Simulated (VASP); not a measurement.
Wanted: the native input for a VASP 6.6.1 run.

- Task: single point
- Functional: r2SCAN
- Potentials or basis: VASP PAW PBE potentials, release 64 (Rh_sv_GW)
- Cutoff: 680 eV
- k mesh: 18 × 18 × 10
- Occupations: gaussian, width 0.1 eV
- Spin: no spin polarisation
- Dipole correction: no
- Further INCAR settings: ALGO = Normal; EDIFF = 1e-06; NBANDS = 24

Rh:

```
CELL_PARAMETERS angstrom
2.61775 0.00000 0.00000
-1.30888 2.26704 0.00000
0.00000 0.00000 4.22118
ATOMIC_POSITIONS crystal
Rh 0.66667 0.33333 0.75000
Rh 0.33333 0.66667 0.25000
```

This isn't the form of Rh at room conditions, which is fcc.

One way to write it, as run:

POSCAR

```
Rh
1.0
    2.6177544318      0.0000000000      0.0000000000
   -1.3088772159      2.2670418388      0.0000000000
    0.0000000000      0.0000000000      4.2211765401
Rh
2
Direct
    0.6666666667      0.3333333333      0.7500000000
    0.3333333333      0.6666666667      0.2500000000
```

INCAR.step1

```
PREC = Accurate ; ENCUT = 680
ISMEAR = 0 ; SIGMA = 0.1
LREAL = False ; LASPH = True
NELM = 120 ; NBANDS = 24
GGA = PE ; ALGO = Normal
EDIFF = 1E-5 ; LWAVE = True
LCHARG = False ; GGA_COMPAT = False
```

INCAR.step2

```
PREC = Accurate ; ENCUT = 680
EDIFF = 1E-6 ; ISMEAR = 0
SIGMA = 0.1 ; LREAL = False
LASPH = True ; NELM = 120
ALGO = Normal ; ISIF = 2
LWAVE = False ; LCHARG = False
METAGGA = R2SCAN ; LMIXTAU = True
NBANDS = 24 ; ISTART = 1
GGA_COMPAT = False
```

KPOINTS

```
Automatic mesh
0
Gamma
  18 18 10
```

Potentials or basis: VASP PAW PBE potentials, release 64 (Rh_sv_GW).

The run is started by

```sh
$ cat potpaw_PBE.64/Rh_sv_GW/POTCAR > POTCAR
$ cp INCAR.step1 INCAR
$ mpirun -np 1 vasp_std > vasp.out
$ cp INCAR.step2 INCAR
$ mpirun -np 1 vasp_std > vasp.out
```

It gave:

```
Pressure               : 33.6 GPa
Band gap on the k mesh : zero (bands 17 and 18 overlap by 2.89 eV)
```

Caveat: the cell stands under pressure; the PAW data sets were made with another functional, which shifts forces and pressure a little.

Run time: 3.5 min on 1 thread of Intel(R) Xeon(R) 6975P-C (Granite Rapids) (shared host), peak memory 0.33 GiB.
